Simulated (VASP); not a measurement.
# CuI (F-43m) in VASP: a series of runs

CuI is run at these levels: PBEsol; tasks: elastic constants.

All numbers are computed with VASP 6.6.1; they aren't measurements. Logs are shortened: lines on timing, memory, paths and dates and some standing lists are left out, and cuts for length are marked.

**1. The cell of the first run**

The structure is cubic, space group F-43m (No. 216). Conventional cell: a = 5.732 Å, b = 5.732 Å, c = 5.732 Å, α = 90.00°, β = 90.00°, γ = 90.00°. Cu (site symmetry -43m) has 4 I at 2.48 Å within 3.3 Å. I (site symmetry -43m) has 4 Cu at 2.48 Å within 3.3 Å.

**2. Elastic constants, PBEsol**

INCAR reads:

```
PREC = Accurate ; ENCUT = 600
EDIFF = 1E-8 ; ISMEAR = 0
SIGMA = 0.01 ; LREAL = False
LASPH = True ; NELM = 80
ALGO = Normal ; ISIF = 3
LWAVE = False ; LCHARG = True
GGA = PS ; NBANDS = 16
IBRION = 6 ; NFREE = 2
POTIM = 0.015 ; NSW = 1
```

KPOINTS reads:

```
regular mesh
0
Gamma
  6 6 6
```

POSCAR reads:

```
CuI
1.0
    0.0000000000      2.8659756156      2.8659756156
    2.8659756156      0.0000000000      2.8659756156
    2.8659756156      2.8659756156      0.0000000000
Cu I
1 1
Direct
    0.7500000000      0.7500000000      0.7500000000
    0.0000000000      0.0000000000      0.0000000000
```

Potentials or basis: VASP PAW PBE potentials, release 64 (Cu, I).

Command:

```console
$ cat potpaw_PBE.64/Cu/POTCAR potpaw_PBE.64/I/POTCAR > POTCAR
$ mpirun -np 1 vasp_std > vasp.out
```

OUTCAR:

```text
PREC = Accurate
   ENCUT = 600
   EDIFF = 1E-8
   ISMEAR = 0
   LREAL = False
   LASPH = True
   NELM = 80
   ISIF = 3
   GGA = PS
   IBRION = 6
   NFREE = 2
   POTIM = 0.015
   NSW = 1

 ion  position               nearest neighbor table
   1  0.750  0.750  0.750-   2 2.48   2 2.48   2 2.48   2 2.48
   2  0.000  0.000  0.000-   1 2.48   1 2.48   1 2.48   1 2.48

  LATTYP: Found a face centered cubic cell.
 ALAT       =     5.7319512312

  Lattice vectors:

 A1 = (   0.0000000000,   2.8659756156,   2.8659756156)
 A2 = (   2.8659756156,   0.0000000000,   2.8659756156)
 A3 = (   2.8659756156,   2.8659756156,   0.0000000000)

Analysis of symmetry for initial positions (statically):
=====================================================================
 Subroutine PRICEL returns:
 Original cell was already a primitive cell.

 Routine SETGRP: Setting up the symmetry group for a
 face centered cubic supercell.

 Subroutine GETGRP returns: Found 24 space group operations
 (whereof 24 operations were pure point group operations)
 out of a pool of 48 trial point group operations.

The static configuration has the point symmetry T_d .

Analysis of symmetry for dynamics (positions and initial velocities):
=====================================================================
 Subroutine PRICEL returns:
 Original cell was already a primitive cell.

 Routine SETGRP: Setting up the symmetry group for a
 face centered cubic supercell.

 Subroutine GETGRP returns: Found 24 space group operations
 (whereof 24 operations were pure point group operations)
 out of a pool of 48 trial point group operations.

The dynamic configuration has the point symmetry T_d .

 Subroutine INISYM returns: Found 24 space group operations
 (whereof 24 operations are pure point group operations),
 and found     1 'primitive' translations

----------------------------------------------------------------------------------------

                                     Primitive cell

  volume of cell :      47.0812

  direct lattice vectors                    reciprocal lattice vectors
     0.000000000  2.865975616  2.865975616    -0.174460661  0.174460661  0.174460661
     2.865975616  0.000000000  2.865975616     0.174460661 -0.174460661  0.174460661
     2.865975616  2.865975616  0.000000000     0.174460661  0.174460661 -0.174460661

  length of vectors
     4.053101585  4.053101585  4.053101585     0.302174729  0.302174729  0.302174729

  position of ions in fractional coordinates (direct lattice)
     0.750000000  0.750000000  0.750000000
     0.000000000  0.000000000  0.000000000

  ion indices of the primitive-cell ions
   primitive index   ion index
                 1           1
                 2           2

----------------------------------------------------------------------------------------

 KPOINTS: regular mesh

Automatic generation of k-mesh.
 Grid dimensions read from file:
 generate k-points for:    6    6    6

 Generating k-lattice:

  Cartesian coordinates                     Fractional coordinates (reciprocal lattice)
    -0.029076777  0.029076777  0.029076777     0.166666667  0.000000000  0.000000000
     0.029076777 -0.029076777  0.029076777     0.000000000  0.166666667  0.000000000
     0.029076777  0.029076777 -0.029076777     0.000000000  0.000000000  0.166666667

  Length of vectors
     0.050362455  0.050362455  0.050362455

  Shift w.r.t. Gamma in fractional coordinates (k-lattice)
     0.000000000  0.000000000  0.000000000

[... 99 lines left out ...]
  in kB       71.3043037     71.3043037     71.3043037      0.0000000      0.0000000      0.0000000
  external PRESSURE =      71.3043037 kB  Pullay stress =       0.0000000 kB
[... 89 lines left out ...]
  FREE ENERGIE OF THE ION-ELECTRON SYSTEM (eV)
  ---------------------------------------------------
  free  energy   TOTEN  =        -6.1739862036 eV

  energy  without entropy=       -6.1739862036  energy(sigma->0) =       -6.17398620

 E-fermi :   6.6298     XC(G=0): -10.0054

 val. band max:        6.5070739317   @ k =   0.0000   0.0000   0.0000
 cond. band min:       8.0647685759   @ k =   0.0000   0.0000   0.0000
 fundamental gap:      1.5576946442
 Fermi energy:         6.6298395578

 k-point     1 :       0.0000    0.0000    0.0000
  band No.  band energies     occupation
      1      -8.6630      2.00000
      2       1.8682      2.00000
      3       1.8682      2.00000
      4       1.8853      2.00000
      5       3.6976      2.00000
      6       3.7169      2.00000
[... 433 lines left out ...]
      3       1.5061      2.00000
      4       1.9338      2.00000
      5       3.5643      2.00000
      6       3.7797      2.00000
[... 8 lines left out ...]
     15      18.2341      0.00000
     16      19.7837      0.00000

 [... further k-points ...]

[... ionic steps 4 to 14 ...]

--------------------------------------- Ionic step       15  -------------------------------------------

 number of electron      18.0000007 magnetization

------------------------ aborting loop because EDIFF is reached ----------------------------------------
[... 67 lines left out ...]
--------------------------------------- Ionic step       17  -------------------------------------------

 number of electron      18.0000011 magnetization

 Free energy of the ion-electron system (eV)
  ---------------------------------------------------
  ext. energy  EPLUGINS =         0.00000000
  ---------------------------------------------------
  free energy    TOTEN  =        -6.20796277 eV

  energy without entropy =       -6.20796277  energy(sigma->0) =       -6.20796277

 E-fermi :   6.3347     XC(G=0):  -9.9324

 val. band max:        6.2920192350   @ k =   0.0000   0.0000   0.0000
 cond. band min:       7.8149288093   @ k =   0.0000   0.0000   0.0000
 fundamental gap:      1.5229095744
 Fermi energy:         6.3347294787

 k-point     1 :       0.0000    0.0000    0.0000
  band No.  band energies     occupation
      1      -8.7574      2.00000
      2       1.7408      2.00000
      3       1.7643      2.00000
      4       1.7883      2.00000
      5       3.5933      2.00000
      6       3.5937      2.00000
[... 433 lines left out ...]
      3       1.4710      2.00000
      4       1.7979      2.00000
      5       3.5519      2.00000
      6       3.6330      2.00000
[... 8 lines left out ...]
     15      17.4724      0.00000
     16      17.6658      0.00000

 [... further k-points ...]

------------------------ aborting loop because EDIFF is reached ----------------------------------------

  FORCE on cell =-STRESS in cart. coord.  units (eV):
  Direction    XX          YY          ZZ          XY          YZ          ZX
  --------------------------------------------------------------------------------------
  -------------------------------------------------------------------------------------
  Total        2.1008081      2.1031689      2.1031689      0.0000000      0.1298095      0.0000000
  in kB       71.4906916     71.5710287     71.5710287      0.0000000      4.4174280      0.0000000
  external PRESSURE =      71.5442497 kB  Pullay stress =       0.0000000 kB
[... 17 lines left out ...]
  FREE ENERGIE OF THE ION-ELECTRON SYSTEM (eV)
  ---------------------------------------------------
  free  energy   TOTEN  =        -6.2079627743 eV

  energy  without entropy=       -6.2079627743  energy(sigma->0) =       -6.20796277

 INTERNAL STRAIN TENSORS FROM STRAINED CELLS
 ============================================

 INTERNAL STRAIN TENSOR FOR ION    1 for displacements in x,y,z  (eV/Angst):
          X           Y           Z          XY          YZ          ZX
  --------------------------------------------------------------------------------
  x    -0.00000    -0.00000    -0.00000     0.00000     8.66380     0.00000
  y     0.00000     0.00000    -0.00000    -0.00000    -0.00000     8.66390
  z     0.00000    -0.00000    -0.00000     8.66312    -0.00000    -0.00000

 INTERNAL STRAIN TENSORS FROM DISPLACED ATOMS
 ============================================

 INTERNAL STRAIN TENSOR FOR ION    1 for displacements in x,y,z  (eV/Angst):
          X           Y           Z          XY          YZ          ZX
  --------------------------------------------------------------------------------
  x     0.00000     0.00000     0.00000     0.00000     8.66415     0.00000
  y     0.00000     0.00000     0.00000     0.00000     0.00000     8.66415
  z     0.00000     0.00000     0.00000     8.66415     0.00000     0.00000

 INTERNAL STRAIN TENSOR FOR ION    2 for displacements in x,y,z  (eV/Angst):
          X           Y           Z          XY          YZ          ZX
  --------------------------------------------------------------------------------
  x     0.00000    -0.00000    -0.00000     0.00000    -8.65983     0.00000
  y     0.00000    -0.00000     0.00000     0.00000     0.00000    -8.65983
  z    -0.00000    -0.00000     0.00000    -8.65983     0.00000     0.00000

 Eigenvectors and eigenvalues of the dynamical matrix
 ----------------------------------------------------

   1 f  =    5.642143 THz    35.450627 2PiTHz  188.201618 cm-1    23.334016 meV
             X         Y         Z           dx          dy          dz
      4.298963  4.298963  4.298963     0.760816    0.297359    0.000000
      0.000000  0.000000  0.000000    -0.537256   -0.209982   -0.000000
[... 21 lines left out ...]
   6 f/i=    0.005543 THz     0.034828 2PiTHz    0.184896 cm-1     0.022924 meV
             X         Y         Z           dx          dy          dz
      4.298963  4.298963  4.298963     0.425799    0.365759   -0.132862
      0.000000  0.000000  0.000000     0.602980    0.517957   -0.188148

--------------------------------------------------------------------------------------------------------

 ELASTIC MODULI CONTR FROM IONIC RELAXATION (kBar)
 Direction    XX          YY          ZZ          XY          YZ          ZX
 --------------------------------------------------------------------------------
 XX          -0.0000     -0.0000      0.0000     -0.0000      0.0000      0.0000
 YY          -0.0000     -0.0000     -0.0000     -0.0000     -0.0000     -0.0000
 ZZ           0.0000     -0.0000     -0.0000      0.0000     -0.0000      0.0000
 XY          -0.0000     -0.0000      0.0000   -463.2652      0.0000      0.0000
 YZ           0.0000     -0.0000     -0.0000      0.0000   -463.2652      0.0000
 ZX           0.0000     -0.0000      0.0000      0.0000      0.0000   -463.2652
 --------------------------------------------------------------------------------

 TOTAL ELASTIC MODULI (kBar)
 Direction    XX          YY          ZZ          XY          YZ          ZX
 --------------------------------------------------------------------------------
 XX         861.0332    713.3856    713.3856     -0.0000      0.0000      0.0000
 YY         713.3856    861.0332    713.3856     -0.0000     -0.0000     -0.0000
 ZZ         713.3856    713.3856    861.0332      0.0000     -0.0000      0.0000
 XY          -0.0000     -0.0000      0.0000    209.9114      0.0000      0.0000
 YZ           0.0000     -0.0000     -0.0000      0.0000    209.9114      0.0000
 ZX           0.0000     -0.0000      0.0000      0.0000      0.0000    209.9114
 --------------------------------------------------------------------------------
```

It took 5.2 min on 1 thread of AMD EPYC 9R45 (Zen 5), shared host; peak memory 0.23 GiB.

Results:

```yaml
Elastic_constants_C11_C12_C44: 93, 78, 21 GPa
Voigt_bulk_modulus: 83 GPa
Highest_phonon_frequency_at_Γ_LO-TO_splitting_left_out: 188 cm⁻¹
```

Phonon frequencies in cm⁻¹ (negative: imaginary):
```csv
q point,frequencies
"(0.000, 0.000, 0.000)",0 0 0 188 188 188
```

Elastic tensor in Voigt notation (GPa, in the Cartesian axes of the cell as first typed):
```
93 78 78  0  0  0
78 93 78  0  0  0
78 78 93  0  0  0
 0  0  0 21  0  0
 0  0  0  0 21  0
 0  0  0  0  0 21
```

Clamped-ion elastic tensor (GPa):
```
93 78 78  0  0  0
78 93 78  0  0  0
78 78 93  0  0  0
 0  0  0 67  0  0
 0  0  0  0 67  0
 0  0  0  0  0 67
```

Pressure term: the cell is under a pressure of 7.1 GPa, the mean of the first three numbers on the first "in kB" line of OUTCAR. By convention, VASP's IBRION = 6 tables give the curvature of the energy in logarithmic strain, while the moduli and stability follow from the slopes of stress against strain. In a stressed cell the two differ by the pressure in the nine constants of the upper-left block (C11, C12, …, C33). So 7.1 GPa was added to those nine, and the others, such as C44, are unchanged. That makes C11 93 GPa in place of 86, and the Voigt bulk modulus 83 GPa in place of 76. The table in the OUTCAR excerpt is as VASP printed it.

Caveat: the cell is under stress, which shifts elastic constants; the PAW data sets were made with another functional, which shifts forces and pressure a little; spin-orbit coupling is left out, which moves the levels of the heavy elements.

**3. Elastic constants, PBEsol**

This run uses another cell than the first one, of 24.48 Å³/atom.

INCAR reads:

```
SYSTEM = CuI
PREC     = Accurate       ! precision mode
ENCUT    = 600            ! plane-wave cutoff, eV
EDIFF    = 1E-8           ! SCF threshold, eV
ISMEAR   = 0              ! smearing method
SIGMA    = 0.01           ! smearing width, eV
LREAL    = .FALSE.        ! projectors in reciprocal space
LASPH    = .TRUE.         ! aspherical terms in the spheres
NELM     = 100            ! most SCF steps
ALGO     = Normal         ! electronic algorithm
ISIF     = 3              ! what is computed and relaxed
LWAVE    = .FALSE.        ! write WAVECAR
LCHARG   = .TRUE.         ! write CHGCAR
GGA      = PS             ! functional
NBANDS   = 16             ! bands
IBRION   = 6              ! ionic algorithm
NFREE    = 2            
POTIM    = 0.015          ! step
NSW      = 1              ! ionic steps
```

KPOINTS reads:

```
regular mesh
0
G
  6 6 6
  0 0 0
```

POSCAR reads:

```
CuI
1.0
    0.0000000000      2.9036392044      2.9036392044
    2.9036392044      0.0000000000      2.9036392044
    2.9036392044      2.9036392044      0.0000000000
Cu I
1 1
Direct
    0.7500000000      0.7500000000      0.7500000000
    0.0000000000      0.0000000000      0.0000000000
```

Potentials or basis: VASP PAW PBE potentials, release 64 (Cu, I).

Command:

```console
$ cat potpaw_PBE.64/Cu/POTCAR potpaw_PBE.64/I/POTCAR > POTCAR
$ mpirun -np 1 vasp_std > vasp.out
```

OUTCAR:

```text
SYSTEM = CuI
   PREC = Accurate
   ENCUT = 600
   EDIFF = 1E-8
   ISMEAR = 0
   LREAL = .FALSE.
   LASPH = .TRUE.
   NELM = 100
   ISIF = 3
   GGA = PS
   IBRION = 6
   NFREE = 2
   POTIM = 0.015
   NSW = 1

 ion  position               nearest neighbor table
   1  0.750  0.750  0.750-   2 2.51   2 2.51   2 2.51   2 2.51
   2  0.000  0.000  0.000-   1 2.51   1 2.51   1 2.51   1 2.51

  LATTYP: Found a face centered cubic cell.
 ALAT       =     5.8072784088

  Lattice vectors:

 A1 = (   0.0000000000,   2.9036392044,   2.9036392044)
 A2 = (   2.9036392044,   0.0000000000,   2.9036392044)
 A3 = (   2.9036392044,   2.9036392044,   0.0000000000)

Analysis of symmetry for initial positions (statically):
=====================================================================
 Subroutine PRICEL returns:
 Original cell was already a primitive cell.

 Routine SETGRP: Setting up the symmetry group for a
 face centered cubic supercell.

 Subroutine GETGRP returns: Found 24 space group operations
 (whereof 24 operations were pure point group operations)
 out of a pool of 48 trial point group operations.

The static configuration has the point symmetry T_d .

Analysis of symmetry for dynamics (positions and initial velocities):
[... 814 lines left out ...]
  -------------------------------------------------------------------------------------
  Total        1.2710331      1.2729438      1.2729438      0.0000000      0.1048700      0.0000000
  in kB       41.5919712     41.6544952     41.6544952      0.0000000      3.4316560      0.0000000
  external PRESSURE =      41.6336539 kB  Pullay stress =       0.0000000 kB
[... 17 lines left out ...]
  FREE ENERGIE OF THE ION-ELECTRON SYSTEM (eV)
  ---------------------------------------------------
  free  energy   TOTEN  =        -6.2738535374 eV

  energy  without entropy=       -6.2738535374  energy(sigma->0) =       -6.27385354

 INTERNAL STRAIN TENSORS FROM STRAINED CELLS
 ============================================

 INTERNAL STRAIN TENSOR FOR ION    1 for displacements in x,y,z  (eV/Angst):
          X           Y           Z          XY          YZ          ZX
  --------------------------------------------------------------------------------
  x    -0.00000    -0.00000     0.00000     0.00000     6.98557    -0.00000
  y    -0.00000     0.00000     0.00000     0.00000     0.00000     6.98568
  z    -0.00000    -0.00000    -0.00000     6.98484    -0.00000    -0.00000

 INTERNAL STRAIN TENSORS FROM DISPLACED ATOMS
 ============================================

 INTERNAL STRAIN TENSOR FOR ION    1 for displacements in x,y,z  (eV/Angst):
          X           Y           Z          XY          YZ          ZX
  --------------------------------------------------------------------------------
  x     0.00000    -0.00000    -0.00000     0.00000     7.00071     0.00000
  y    -0.00000     0.00000    -0.00000     0.00000     0.00000     7.00071
  z    -0.00000    -0.00000     0.00000     7.00071     0.00000     0.00000

 INTERNAL STRAIN TENSOR FOR ION    2 for displacements in x,y,z  (eV/Angst):
          X           Y           Z          XY          YZ          ZX
  --------------------------------------------------------------------------------
  x    -0.00000    -0.00000    -0.00000     0.00000    -6.99967     0.00000
  y    -0.00000     0.00000    -0.00000     0.00000     0.00000    -6.99967
  z    -0.00000    -0.00000    -0.00000    -6.99967     0.00000     0.00000

 Eigenvectors and eigenvalues of the dynamical matrix
 ----------------------------------------------------

   1 f  =    5.159246 THz    32.416500 2PiTHz  172.093928 cm-1    21.336918 meV
             X         Y         Z           dx          dy          dz
      4.355459  4.355459  4.355459     0.816968   -0.000000    0.000000
      0.000000  0.000000  0.000000    -0.576683    0.000000    0.000000
[... 21 lines left out ...]
   6 f/i=    0.006014 THz     0.037788 2PiTHz    0.200612 cm-1     0.024873 meV
             X         Y         Z           dx          dy          dz
      4.355459  4.355459  4.355459     0.116360   -0.505595    0.251788
      0.000000  0.000000  0.000000     0.164843   -0.716260    0.356700

--------------------------------------------------------------------------------------------------------

 ELASTIC MODULI CONTR FROM IONIC RELAXATION (kBar)
 Direction    XX          YY          ZZ          XY          YZ          ZX
 --------------------------------------------------------------------------------
 XX          -0.0000     -0.0000     -0.0000     -0.0000     -0.0000     -0.0000
 YY          -0.0000     -0.0000     -0.0000     -0.0000     -0.0000      0.0000
 ZZ          -0.0000     -0.0000     -0.0000     -0.0000     -0.0000     -0.0000
 XY          -0.0000     -0.0000     -0.0000   -347.9970     -0.0000     -0.0000
 YZ          -0.0000     -0.0000     -0.0000     -0.0000   -347.9970     -0.0000
 ZX          -0.0000      0.0000     -0.0000     -0.0000     -0.0000   -347.9970
 --------------------------------------------------------------------------------

 TOTAL ELASTIC MODULI (kBar)
 Direction    XX          YY          ZZ          XY          YZ          ZX
 --------------------------------------------------------------------------------
 XX         765.8114    598.9346    598.9346     -0.0000     -0.0000     -0.0000
 YY         598.9346    765.8114    598.9346     -0.0000     -0.0000      0.0000
 ZZ         598.9346    598.9346    765.8114     -0.0000     -0.0000     -0.0000
 XY          -0.0000     -0.0000     -0.0000    225.7991     -0.0000     -0.0000
 YZ          -0.0000     -0.0000     -0.0000     -0.0000    225.7991     -0.0000
 ZX          -0.0000      0.0000     -0.0000     -0.0000     -0.0000    225.7991
 --------------------------------------------------------------------------------
```

It took 7.9 min on 1 thread of AMD EPYC 9R45 (Zen 5), shared host; peak memory 0.25 GiB.

Results:

- Elastic constants C11, C12, C44: 81, 64, 23 GPa
- Voigt bulk modulus: 70 GPa
- Highest phonon frequency at Γ, LO-TO splitting left out: 172 cm⁻¹

Phonon frequencies in cm⁻¹ (negative: imaginary):
```tsv
q point	frequencies
(0.000, 0.000, 0.000)	0 0 0 172 172 172
```

Elastic tensor in Voigt notation (GPa, in the Cartesian axes of the cell as first typed):
```
81 64 64  0  0  0
64 81 64  0  0  0
64 64 81  0  0  0
 0  0  0 23  0  0
 0  0  0  0 23  0
 0  0  0  0  0 23
```

Clamped-ion elastic tensor (GPa):
```
81 64 64  0  0  0
64 81 64  0  0  0
64 64 81  0  0  0
 0  0  0 57  0  0
 0  0  0  0 57  0
 0  0  0  0  0 57
```

Pressure term: here the cell is under a pressure of 4.1 GPa, so 4.1 GPa was added to the nine constants of the upper-left block (C11, C12, …, C33). The stress quoted in this step is from later in the run. That makes C11 81 GPa in place of 77, and the Voigt bulk modulus 70 GPa in place of 65. The table in the OUTCAR excerpt is as VASP printed it.

Caveat: the cell is under stress, which shifts elastic constants; the PAW data sets were made with another functional, which shifts forces and pressure a little; spin-orbit coupling is left out, which moves the levels of the heavy elements.

(Part 1 of 2 ends here.)
